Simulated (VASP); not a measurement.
Input of a VASP 6.6.1 run:

The input INCAR:

```
SYSTEM = Mg2C
ALGO     = Normal         ! electronic algorithm
EDIFF    = 1E-6           ! SCF threshold, eV
ENCUT    = 600            ! plane-wave cutoff, eV
GGA      = PE             ! functional
GGA_COMPAT= .FALSE.      
ISIF     = 2              ! what is computed and relaxed
ISMEAR   = 0              ! smearing method
ISPIN    = 2              ! spin polarisation
IVDW     = 12             ! dispersion correction
LASPH    = .TRUE.         ! aspherical terms in the spheres
LCHARG   = .FALSE.        ! write CHGCAR
LORBIT   = 11             ! projections on sites
LREAL    = .FALSE.        ! projectors in reciprocal space
LWAVE    = .FALSE.        ! write WAVECAR
MAGMOM   = 0 0 1          ! initial moments
NBANDS   = 15             ! bands
NELM     = 200            ! most SCF steps
PREC     = Accurate       ! precision mode
SIGMA    = 0.1            ! smearing width, eV
```

KPOINTS

```
k-points
0
G
  6 6 4
  0 0 0
```

The input POSCAR:

```
Mg2C
1.0
    3.4563652547      0.0000000000      0.0000000000
   -1.7281826274      2.9933001153      0.0000000000
    0.0000000000      0.0000000000      4.6993855777
Mg C
2 1
Direct
    0.3333333333      0.6666666667      0.7938347296
    0.6666666667      0.3333333333      0.2061652704
    0.0000000000      0.0000000000      0.0000000000
```

Potentials or basis: VASP PAW PBE potentials, release 64 (Mg, C).

Launch:

```bash
$ cat potpaw_PBE.64/Mg/POTCAR potpaw_PBE.64/C/POTCAR > POTCAR
$ mpirun -np 1 vasp_std > vasp.out
```

Question: What does it give for the largest force?

Answer: 0.035 eV/Å.

Question: Predict the net moment.

Answer: 0.12 μB per cell.

Stress tensor (GPa, compression positive):
```
-0.08  0.00  0.00
 0.00 -0.08  0.00
 0.00  0.00 -0.47
```

Time and hardware: the PBE+D3(BJ) single point behind this (3 atoms in its input) took 44 s of wall time on one MPI rank of Intel Xeon 8481C. The host was shared with other jobs.
